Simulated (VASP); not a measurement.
Set up this calculation in VASP 6.6.1, as the native input.

* Task: single point
* Functional: LDA
* Potentials or basis: VASP PAW LDA potentials, release 64 (Al, O)
* Cutoff: 520 eV
* k mesh: 5 × 5 × 1
* Occupations: gaussian, width 0.1 eV
* Spin: no spin polarisation
* Dipole correction: yes
* Further INCAR settings: ALGO = Normal; EDIFF = 1e-06; NBANDS = 33

The structure of Al12O lies in POSCAR:

```
Al12O
1.0
    5.6336864732      0.0000000000      0.0000000000
    0.0000000000      5.6336864732      0.0000000000
    0.0000000000      0.0000000000     19.6042971194
Al O
12 1
Direct
    0.2500000000      0.2500000000      0.2040368994
    0.2500000000      0.7500000000      0.2040368994
    0.7500000000      0.2500000000      0.2040368994
    0.7500000000      0.7500000000      0.2040368994
    0.0000000000      0.0000000000      0.3086956408
    0.0000000000      0.5000000000      0.3086956408
    0.5000000000      0.0000000000      0.3086956408
    0.5000000000      0.5000000000      0.3086956408
    0.2500000000      0.2500000000      0.4133939141
    0.2500000000      0.7500000000      0.4133939141
    0.7500000000      0.2500000000      0.4133939141
    0.7500000000      0.7500000000      0.4133939141
    0.4166666667      0.5000000000      0.4503098162
```

One way to write it, as run:

INCAR

```
SYSTEM = Al12O
PREC = Accurate ; ENCUT = 520
EDIFF = 1E-6 ; ISMEAR = 0
SIGMA = 0.1 ; LREAL = .False.
LASPH = .True. ; NELM = 80
ALGO = Normal ; ISIF = 2
LWAVE = .False. ; LCHARG = .True.
LDIPOL = .True. ; IDIPOL = 3
DIPOL = 0.5 0.5 0.320 ; GGA = CA
LELF = .True. ; LVHAR = .True.
LVACPOTAV = .True. ; NBANDS = 33
```

KPOINTS

```
Automatic mesh
0
Gamma
  5 5 1
  0 0 0
```

Potentials or basis: VASP PAW LDA potentials, release 64 (Al, O).

Launch:

```sh
$ cat potpaw_LDA.64/Al/POTCAR potpaw_LDA.64/O/POTCAR > POTCAR
$ mpirun -np 1 vasp_std > vasp.out
```

Results of the run:

```
Largest force          : 0.571 eV/Å
Band gap on the k mesh : zero (bands 21 and 22 overlap by 0.75 eV)
```

It took 6 min on 1 thread of Intel(R) Xeon(R) Platinum 8259CL CPU @ 2.50GHz (Skylake/Cascade Lake), on a shared host, peak memory 0.49 GiB.
